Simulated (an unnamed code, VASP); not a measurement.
# One calculation of Na4Sb, two programs

Contents of INCAR:

```
SYSTEM = Na4Sb
PREC     = Accurate       ! precision mode
ENCUT    = 600            ! plane-wave cutoff, eV
EDIFF    = 1E-7           ! SCF threshold, eV
ISMEAR   = 0              ! smearing method
SIGMA    = 0.1            ! smearing width, eV
LREAL    = .False.        ! projectors in reciprocal space
LASPH    = .True.         ! aspherical terms in the spheres
NELM     = 80             ! most SCF steps
ALGO     = Fast           ! electronic algorithm
ISIF     = 3              ! what is computed and relaxed
LWAVE    = .False.        ! write WAVECAR
LCHARG   = .False.        ! write CHGCAR
GGA      = PE             ! functional
IBRION   = 2              ! ionic algorithm
NSW      = 90             ! ionic steps
EDIFFG   = -0.04          ! ionic threshold
```

The input KPOINTS:

```
regular mesh
0
Gamma
  4 4 4
  0 0 0
```

The input POSCAR:

```
Na4Sb
1.0
   -3.0983256400      3.0983256400      3.0983256400
    3.0983256400     -3.0983256400      3.0983256400
    3.0983256400      3.0983256400     -3.0983256400
Na Sb
4 1
Direct
    0.5000000000      0.5000000000      0.5000000000
    0.0000000000      0.0000000000      0.5000000000
    0.0000000000      0.5000000000      0.0000000000
    0.5000000000      0.0000000000      0.0000000000
    0.0000000000      0.0000000000      0.0000000000
```

Input for the unnamed code:

```yaml
crystal:
  lattice:
    - [-3.09832564, 3.09832564, 3.09832564]
    - [3.09832564, -3.09832564, 3.09832564]
    - [3.09832564, 3.09832564, -3.09832564]
  atoms:
    - { symbol: Na, position: [0.5, 0.5, 0.5] }
    - { symbol: Na, position: [0.0, 0.0, 0.5] }
    - { symbol: Na, position: [0.0, 0.5, 0.0] }
    - { symbol: Na, position: [0.5, 0.0, 0.0] }
    - { symbol: Sb, position: [0.0, 0.0, 0.0] }
basis:
  ecutwfc: 420
kpoints:
  mp_grid: { grid: [4, 4, 4] }
hamiltonian:
  xc: pbe
scf:
  occupations: { method: gaussian, width: 0.1 }
  lower_state_search: "off"
output:
  forces: true
  stress: true
  eigenvalues: true
relax:
  adjacent_minimum: "off"
  f_tol: 0.04
  max_steps: 70
  cell: { stress_tol: 0.4 }
```

Alike in both runs: task relaxation of cell and atoms; functional PBE; k mesh 4 × 4 × 4; occupations gaussian, width 0.1 eV; no spin polarisation.

|  | VASP | unnamed code |
| --- | --- | --- |
| version | VASP 6.6.1 | unnamed code |
| potentials or method | VASP PAW PBE potentials, release 64 (Na_pv, Sb), cutoff 600 eV | scalar-relativistic, plane waves, PAW |
| valence electrons in the cell | 33 | 51 |

```csv
,VASP,unnamed code,unnamed code less VASP
"gap on the k mesh at the Fermi level, each at its own relaxed structure (eV)",none,none,-
relaxed volume (Å³/atom),38.65,38.45,-0.206
relaxed cell length with the largest relative difference (Å),6.308,6.297,-0.0112
```

A gap of «none» marks a metal or a gap that the smearing closes. VASP's potentials hold 33 valence electrons a cell and the unnamed code's 51, so a difference there can come from the potentials and not from the codes.

Neither program's run includes spin-orbit coupling. Noted on VASP's run: the volume moved by over 15 %.

Cost of the runs:

- unnamed code: 22 s of wall time on 1 thread of an Arm Neoverse V1, started by `dft run input.yaml --threads 1 --pin off --max-ram 2048MiB --backend cpu --events-out ev --progress --plain --runs-dir out`.

Each time is that of a single run on a host shared with other jobs, which can slow it. The unnamed code's time covers its whole relaxation, of 9 steps. The unnamed code was a development build. These times show the scale of the cost.
